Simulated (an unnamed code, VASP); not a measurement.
Two plane-wave programs on B3N2

```xyz
5
Lattice="2.8977 0.0000 0.0000 -1.4488 2.5094 0.0000 0.0000 0.0000 4.5083" Properties=species:S:1:pos:R:3 pbc="T T T"
B     0.0000    0.0000    0.0000
B     0.0000    1.6730    2.9078
B     1.4488    0.8365    1.6004
N     0.0000    1.6730    1.1045
N     1.4488    0.8365    3.4037
```

Alike in both runs: task relaxation of cell and atoms; functional PBE; k mesh 6 × 6 × 4; occupations gaussian, width 0.1 eV; no spin polarisation.

|  | VASP | unnamed code |
| --- | --- | --- |
| version | VASP 6.6.1 | unnamed code |
| potentials or method | VASP PAW PBE potentials, release 64 (B, N) | scalar-relativistic, plane waves, PAW |
| plane-wave cutoff (eV) | 600 | 420 |
| valence electrons in the cell | 19 | 19 |

```tsv
	VASP	unnamed code	unnamed code less VASP
gap on the k mesh at the Fermi level, each at its own relaxed structure (eV)	none	none	-
relaxed volume (Å³/atom)	7.64	12.29	+4.654
relaxed length of the cell vector where the two differ most in proportion (Å)	7.068	11.594	+4.5254
```

A gap of «none» marks a metal or a gap that the smearing closes. One of these differences is far larger than is usual between the two programs; its cause wasn't traced.

The k mesh is coarse, so the values compare programs but aren't converged. Noted on VASP's run: the volume moved by over 15 %.

How long it took:

- unnamed code: 58 s of wall time on 1 thread of an Arm Neoverse V1, started by `dft run input.yaml --threads 1 --pin off --max-ram 2560MiB --backend cpu --events-out ev --progress --plain --runs-dir out`.

Each run was timed once on a shared host, so it is rough. The unnamed code's time covers its whole relaxation, of 47 steps. The unnamed code was a development build.
